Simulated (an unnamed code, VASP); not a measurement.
Si: VASP beside the unnamed code

```xyz
2
Lattice="2.6392 0.0000 0.0000 -1.3196 2.2856 0.0000 0.0000 0.0000 4.5532" Properties=species:S:1:pos:R:3 pbc="T T T"
Si    0.0000    1.5237    1.2883
Si    1.3196    0.7619    3.2649
```

Change from the starting cell: mode 6 (262.0 1/cm) frozen in, largest displacement +0.150 Å.

Alike in both runs: task single point; functional r2SCAN; k mesh 24 × 24 × 14; occupations gaussian, width 0.15 eV; no spin polarisation.

|  | VASP | unnamed code |
| --- | --- | --- |
| version | VASP 6.6.1 | unnamed code |
| potentials or method | VASP PAW PBE potentials, release 64 (Si) | scalar-relativistic, plane waves, PAW |
| plane-wave cutoff (eV) | 520 | 500 |
| valence electrons in the cell | 8 | 8 |

|  | VASP | unnamed code | unnamed code less VASP |
| --- | --- | --- | --- |
| gap on the k mesh at the Fermi level (eV) | none | none | - |
| pressure (GPa) | 6.0 | 6.0 | -0.05 |
| traceless stress, the component that is largest in VASP (GPa) | 4.43 | 4.40 | -0.029 |
| rms of the force components (eV/Å) | 0.771 | 0.777 | +0.0057 |

VASP's potentials were made for PBE, not for r2SCAN. Atom by atom the forces differ by 0.006 eV/Å (rms over components). A gap of «none» marks a metal or a gap that the smearing closes.

How long it took:

|  | VASP | unnamed code |
| --- | --- | --- |
| wall time | not given | 3.7 s |
| run on | 1 core | 2 threads |
| processor | Intel Xeon Platinum 8488C (Sapphire Rapids) | AMD EPYC 9R45 (Zen 5) |
| launch command | `mpirun -np 1 vasp_std > vasp.out` | `dft run input.yaml --threads 2 --pin off --max-ram 5120MiB --backend cpu --events-out ev --progress --plain --runs-dir out` |

Each run was timed once on a shared host, so it is rough. A run may also have computed things that aren't shown. The unnamed code was a development build.
